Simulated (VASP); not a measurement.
Wanted: the native input for a VASP 6.6.1 run.

- Task: relaxation of the atoms
- Functional: PBEsol
- Potentials or basis: VASP PAW PBE potentials, release 64 (B, P)
- Cutoff: 450 eV
- k mesh: 9 × 9 × 9
- Occupations: gaussian, width 0.02 eV
- Spin: no spin polarisation
- Dipole correction: no
- Further INCAR settings: ALGO = Normal; EDIFF = 1e-07; IBRION = 2; EDIFFG = -0.002; NSW = 60

The structure of BP lies in POSCAR:

```
BP
1.0
   -0.0181204507      2.2646154950      2.2646154950
    2.2646154950     -0.0181204507      2.2646154950
    2.2646154950      2.2646154950     -0.0181204507
B P
1 1
Direct
   -0.0001447383     -0.0001447383     -0.0001447383
    0.2501447383      0.2501447383      0.2501447383
```

This cell differs from its parent crystal: strained cell.

The input as run:

INCAR

```
SYSTEM = BP
  ALGO = Normal
  EDIFF = 1E-7
  EDIFFG = -0.002
  ENCUT = 450
  GGA = PS
  GGA_COMPAT = .False.
  IBRION = 2
  ISIF = 2
  ISMEAR = 0
  LASPH = .True.
  LCHARG = .False.
  LREAL = .False.
  LWAVE = .False.
  NELM = 120
  NELMIN = 4
  NSW = 60
  PREC = Accurate
  SIGMA = 0.02
```

KPOINTS

```
k-points
0
Gamma
  9 9 9
  0 0 0
```

Potentials or basis: VASP PAW PBE potentials, release 64 (B, P).

The run is started by

```sh
$ cat potpaw_PBE.64/B/POTCAR potpaw_PBE.64/P/POTCAR > POTCAR
$ mpirun -np 1 vasp_std > vasp.out
```

It gave:

```
Energy gained by relaxing : 0.1 meV/atom
Ionic steps               : 3
Pressure after relaxing   : -2.8 GPa
Band gap on the k mesh    : 1.08 eV (least direct gap 3.22 eV)
```

Caveat: the cell differs from its parent crystal (strained cell); the PAW data sets were made with another functional, which shifts forces and pressure a little.

It took 40 s on 1 thread of Intel Xeon 8259CL (shared host), peak memory 0.13 GiB.
